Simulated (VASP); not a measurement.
# Be7S (Fm-3m) in VASP: relaxation of cell and atoms with PBE

Aim: the relaxation of cell and atoms of Be7S with PBE.

Everything below comes from runs of VASP 6.6.1. Logs are shortened: lines on timing, memory, paths and dates and some standing lists are left out, and cuts for length are marked.

### 1 The cell of the first run

Symmetry: Fm-3m, No. 225, cubic system. The conventional cell has a = 6.520 Å, b = 6.520 Å, c = 6.520 Å, α = 90.00°, β = 90.00°, γ = 90.00°. Within 3.0 Å of Be (site symmetry mmm) lie 10 Be at 2.31 Å and 2 S at 2.31 Å. Within 3.0 Å of Be (site symmetry m-3m) lie 12 Be at 2.31 Å. Within 3.0 Å of S (site symmetry m-3m) lie 12 Be at 2.31 Å.

The cell was generated, and may not be a known phase.

### 2 Relaxation of cell and atoms, PBE

Input file INCAR:

```
SYSTEM = Be7S
PREC     = Accurate       ! precision mode
ENCUT    = 600            ! plane-wave cutoff, eV
EDIFF    = 1E-7           ! SCF threshold, eV
ISMEAR   = 0              ! smearing method
SIGMA    = 0.2            ! smearing width, eV
LREAL    = .FALSE.        ! projectors in reciprocal space
LASPH    = .TRUE.         ! aspherical terms in the spheres
NELM     = 120            ! most SCF steps
ALGO     = Normal         ! electronic algorithm
ISIF     = 3              ! what is computed and relaxed
LWAVE    = .FALSE.        ! write WAVECAR
LCHARG   = .FALSE.        ! write CHGCAR
GGA      = PE             ! functional
IBRION   = 2              ! ionic algorithm
NSW      = 36             ! ionic steps
EDIFFG   = -0.08          ! ionic threshold
GGA_COMPAT= .FALSE.      
NELMIN   = 4
```

Input file KPOINTS:

```
Automatic mesh
0
G
  4 4 4
  0 0 0
```

Input file POSCAR:

```
Be7S
1.0
    0.0000000000      3.2601253800      3.2601253800
    3.2601253800      0.0000000000      3.2601253800
    3.2601253800      3.2601253800      0.0000000000
Be S
7 1
Direct
    0.5000000000      0.0000000000      0.0000000000
    0.0000000000      0.5000000000      0.5000000000
    0.0000000000      0.5000000000      0.0000000000
    0.5000000000      0.0000000000      0.5000000000
    0.0000000000      0.0000000000      0.5000000000
    0.5000000000      0.5000000000      0.0000000000
    0.5000000000      0.5000000000      0.5000000000
    0.0000000000      0.0000000000      0.0000000000
```

Potentials or basis: VASP PAW PBE potentials, release 64 (Be, S).

Started as:

```console
$ cat potpaw_PBE.64/Be/POTCAR potpaw_PBE.64/S/POTCAR > POTCAR
$ mpirun -np 1 vasp_std > vasp.out
```

OUTCAR:

```text
SYSTEM = Be7S
   PREC = Accurate
   ENCUT = 600
   EDIFF = 1E-7
   ISMEAR = 0
   LREAL = .FALSE.
   LASPH = .TRUE.
   NELM = 120
   ISIF = 3
   GGA = PE
   IBRION = 2
   NSW = 36
   EDIFFG = -0.08
   NELMIN = 4

 ion  position               nearest neighbor table
   1  0.500  0.000  0.000-   4 2.31   6 2.31   8 2.31   4 2.31   5 2.31   7 2.31   3 2.31   6 2.31
                             7 2.31   3 2.31   5 2.31   8 2.31
   2  0.000  0.500  0.500-   3 2.31   5 2.31   7 2.31   3 2.31   6 2.31   8 2.31   4 2.31   5 2.31
                             8 2.31   4 2.31   6 2.31   7 2.31
   3  0.000  0.500  0.000-   2 2.31   6 2.31   8 2.31   2 2.31   5 2.31   7 2.31   1 2.31   5 2.31
                             8 2.31   1 2.31   6 2.31   7 2.31
   4  0.500  0.000  0.500-   1 2.31   5 2.31   7 2.31   1 2.31   6 2.31   8 2.31   2 2.31   6 2.31
                             7 2.31   2 2.31   5 2.31   8 2.31
   5  0.000  0.000  0.500-   2 2.31   4 2.31   8 2.31   1 2.31   3 2.31   8 2.31   2 2.31   3 2.31
                             7 2.31   1 2.31   4 2.31   7 2.31
   6  0.500  0.500  0.000-   1 2.31   3 2.31   7 2.31   2 2.31   4 2.31   7 2.31   1 2.31   4 2.31
                             8 2.31   2 2.31   3 2.31   8 2.31
   7  0.500  0.500  0.500-   2 2.31   4 2.31   6 2.31   1 2.31   3 2.31   6 2.31   1 2.31   4 2.31
                             5 2.31   2 2.31   3 2.31   5 2.31
   8  0.000  0.000  0.000-   1 2.31   3 2.31   5 2.31   2 2.31   4 2.31   5 2.31   2 2.31   3 2.31
                             6 2.31   1 2.31   4 2.31   6 2.31

  LATTYP: Found a face centered cubic cell.
 ALAT       =     6.5202507600

  Lattice vectors:

 A1 = (   0.0000000000,   3.2601253800,   3.2601253800)
 A2 = (   3.2601253800,   0.0000000000,   3.2601253800)
 A3 = (   3.2601253800,   3.2601253800,   0.0000000000)

Analysis of symmetry for initial positions (statically):
=====================================================================
 Subroutine PRICEL returns:
 Original cell was already a primitive cell.

 Routine SETGRP: Setting up the symmetry group for a
 face centered cubic supercell.

 Subroutine GETGRP returns: Found 48 space group operations
 (whereof 48 operations were pure point group operations)
 out of a pool of 48 trial point group operations.

The static configuration has the point symmetry O_h .

Analysis of symmetry for dynamics (positions and initial velocities):
=====================================================================
 Subroutine PRICEL returns:
 Original cell was already a primitive cell.

 Routine SETGRP: Setting up the symmetry group for a
 face centered cubic supercell.

 Subroutine GETGRP returns: Found 48 space group operations
 (whereof 48 operations were pure point group operations)
 out of a pool of 48 trial point group operations.

The dynamic configuration has the point symmetry O_h .

 Subroutine INISYM returns: Found 48 space group operations
 (whereof 48 operations are pure point group operations),
 and found     1 'primitive' translations

----------------------------------------------------------------------------------------

                                     Primitive cell

  volume of cell :      69.2999

  direct lattice vectors                    reciprocal lattice vectors
     0.000000000  3.260125380  3.260125380    -0.153368335  0.153368335  0.153368335
     3.260125380  0.000000000  3.260125380     0.153368335 -0.153368335  0.153368335
     3.260125380  3.260125380  0.000000000     0.153368335  0.153368335 -0.153368335

  length of vectors
     4.610513527  4.610513527  4.610513527     0.265641748  0.265641748  0.265641748

  position of ions in fractional coordinates (direct lattice)
     0.500000000  0.000000000  0.000000000
     0.000000000  0.500000000  0.500000000
     0.000000000  0.500000000  0.000000000
     0.500000000  0.000000000  0.500000000
     0.000000000  0.000000000  0.500000000
[... 105 lines left out ...]
 maximum number of plane-waves:      2332
 NGX is ok and might be reduce to    40

--------------------------------------- Ionic step        1  -------------------------------------------

 number of electron      20.0000001 magnetization

 Free energy of the ion-electron system (eV)
  ---------------------------------------------------
  ext. energy  EPLUGINS =         0.00000000
  ---------------------------------------------------
  free energy    TOTEN  =       -27.72334327 eV

  energy without entropy =      -27.64710266  energy(sigma->0) =      -27.68522296

------------------------ aborting loop because EDIFF is reached ----------------------------------------

  FORCE on cell =-STRESS in cart. coord.  units (eV):
  Direction    XX          YY          ZZ          XY          YZ          ZX
  --------------------------------------------------------------------------------------
  -------------------------------------------------------------------------------------
  Total        3.7153215      3.7153215      3.7153215      0.0000000     -0.0000000      0.0000000
  in kB       85.8962242     85.8962242     85.8962242      0.0000000     -0.0000000      0.0000000
  external PRESSURE =      85.8962242 kB  Pullay stress =       0.0000000 kB

 VOLUME and BASIS-vectors are now :
 -----------------------------------------------------------------------------
  energy-cutoff  :      600.00
  volume of cell :       69.30
      direct lattice vectors                 reciprocal lattice vectors
     0.000000000  3.260125380  3.260125380    -0.153368335  0.153368335  0.153368335
     3.260125380  0.000000000  3.260125380     0.153368335 -0.153368335  0.153368335
     3.260125380  3.260125380  0.000000000     0.153368335  0.153368335 -0.153368335

 POSITION                                       TOTAL-FORCE (eV/Angst)
 -----------------------------------------------------------------------------------
      0.00000      1.63006      1.63006        -0.000000     -0.000000      0.000000
      3.26013      1.63006      1.63006        -0.000000      0.000000     -0.000000
      1.63006      0.00000      1.63006         0.000000      0.000000     -0.000000
      1.63006      3.26013      1.63006         0.000000      0.000000      0.000000
      1.63006      1.63006      0.00000        -0.000000     -0.000000      0.000000
      1.63006      1.63006      3.26013         0.000000      0.000000      0.000000
      3.26013      3.26013      3.26013        -0.000000     -0.000000     -0.000000
      0.00000      0.00000      0.00000        -0.000000      0.000000      0.000000
 -----------------------------------------------------------------------------------
    total drift:                                0.000000     -0.000000     -0.000000

  FREE ENERGIE OF THE ION-ELECTRON SYSTEM (eV)
  ---------------------------------------------------
  free  energy   TOTEN  =       -27.7233432669 eV

  energy  without entropy=      -27.6471026592  energy(sigma->0) =      -27.68522296

--------------------------------------- Ionic step        2  -------------------------------------------

 number of electron      19.9999999 magnetization

 Free energy of the ion-electron system (eV)
  ---------------------------------------------------
  ext. energy  EPLUGINS =         0.00000000
  ---------------------------------------------------
  free energy    TOTEN  =       -27.85510786 eV

  energy without entropy =      -27.77777426  energy(sigma->0) =      -27.81644106

 E-fermi :   7.2087     XC(G=0): -10.5906

 val. band max:        7.1501408558   @ k =  -0.2500   0.5000   0.2500
 cond. band min:       7.6826196117   @ k =   0.5000   0.5000   0.0000
 fundamental gap:      0.5324787559
 Fermi energy:         7.2087113277

 k-point     1 :       0.0000    0.0000    0.0000
  band No.  band energies     occupation
      1      -8.6776      2.00000
      2      -0.0994      2.00000
      3      -0.0994      2.00000
      4      -0.0994      2.00000
      5       0.1901      2.00000
      6       2.8279      2.00000
      7       4.6417      2.00000
      8       4.6417      2.00000
      9       4.6417      2.00000
     10       6.4220      2.00000
     11       6.4220      2.00000
     12       6.4220      2.00000
     13       9.5208      0.00000
     14       9.5208      0.00000
[... 113 lines left out ...]
      2      -1.5538      2.00000
      3      -1.5538      2.00000
      4      -1.0825      2.00000
      5       2.2300      2.00000
      6       3.5602      2.00000
      7       3.5602      2.00000
      8       3.8513      2.00000
      9       7.1501      1.32124
     10       7.1501      1.32124
     11       8.0349      0.00000
     12       8.6827      0.00000
     13       9.2694      0.00000
     14      11.6648      0.00000
     15      11.6648      0.00000

------------------------ aborting loop because EDIFF is reached ----------------------------------------

  FORCE on cell =-STRESS in cart. coord.  units (eV):
  Direction    XX          YY          ZZ          XY          YZ          ZX
  --------------------------------------------------------------------------------------
  -------------------------------------------------------------------------------------
  Total        0.2987885      0.2987885      0.2987885      0.0000000     -0.0000000      0.0000000
  in kB        6.4635797      6.4635797      6.4635797      0.0000000     -0.0000000      0.0000000
  external PRESSURE =       6.4635797 kB  Pullay stress =       0.0000000 kB

 VOLUME and BASIS-vectors are now :
 -----------------------------------------------------------------------------
  energy-cutoff  :      600.00
  volume of cell :       74.06
      direct lattice vectors                 reciprocal lattice vectors
     0.000000000  3.333167253  3.333167253    -0.150007474  0.150007474  0.150007474
     3.333167253 -0.000000000  3.333167253     0.150007474 -0.150007474  0.150007474
     3.333167253  3.333167253  0.000000000     0.150007474  0.150007474 -0.150007474

 POSITION                                       TOTAL-FORCE (eV/Angst)
 -----------------------------------------------------------------------------------
      3.33317      4.99975      1.66658         0.000000     -0.000000      0.000000
      3.33317      1.66658      1.66658         0.000000      0.000000     -0.000000
      1.66658      3.33317      4.99975         0.000000     -0.000000      0.000000
      1.66658      3.33317      1.66658         0.000000      0.000000     -0.000000
      1.66658      4.99975      3.33317         0.000000      0.000000      0.000000
      1.66658      1.66658      3.33317         0.000000      0.000000     -0.000000
      3.33317      3.33317      3.33317        -0.000000      0.000000     -0.000000
      3.33317     -0.00000      3.33317         0.000000     -0.000000     -0.000000
 -----------------------------------------------------------------------------------
    total drift:                               -0.000000     -0.000000     -0.000000

  FREE ENERGIE OF THE ION-ELECTRON SYSTEM (eV)
  ---------------------------------------------------
  free  energy   TOTEN  =       -27.8551078624 eV

  energy  without entropy=      -27.7777742558  energy(sigma->0) =      -27.81644106

 reached required accuracy - stopping structural energy minimisation
```

It took 66 s on 1 thread of Intel Xeon 8481C, shared host; peak memory 0.23 GiB.

What came out:

* Free energy: -27.8551 eV
* Relaxed volume: 9.26 Å³/atom
* Relaxed cell: a = 4.714 Å, b = 4.714 Å, c = 4.714 Å, α = 60.00°, β = 60.00°, γ = 60.00°
* Space group after relaxing (to 0.1 Å): Fm-3m (No. 225)
* Energy gained by relaxing: 16.5 meV/atom
* Ionic steps: 2
* Pressure after relaxing: 0.6 GPa
* Band gap on the k mesh: zero (bands 10 and 11 overlap by 1.79 eV)

Step by step:
```csv
step,energy change (eV),largest force (eV/Å),pressure (GPa),volume (Å³)
1,0.0000,0.0000,8.59,69.30
2,-0.1318,0.0000,0.65,74.06
```

Final structure:
```
Be S
1.0
     0.00000    3.33317    3.33317
     3.33317    0.00000    3.33317
     3.33317    3.33317    0.00000
Be S
7 1
Cartesian
  3.3332 4.9998 1.6666
  3.3332 1.6666 1.6666
  1.6666 3.3332 4.9998
  1.6666 3.3332 1.6666
  1.6666 4.9998 3.3332
  1.6666 1.6666 3.3332
  3.3332 3.3332 3.3332
  3.3332 0.0000 3.3332
```

Caveat: the k points lie up to 0.41 Å⁻¹ apart in the final cell, too coarse for converged energies and pressures of a metal.

The gap in the log of VASP goes by the Fermi energy; the results here count the filled bands.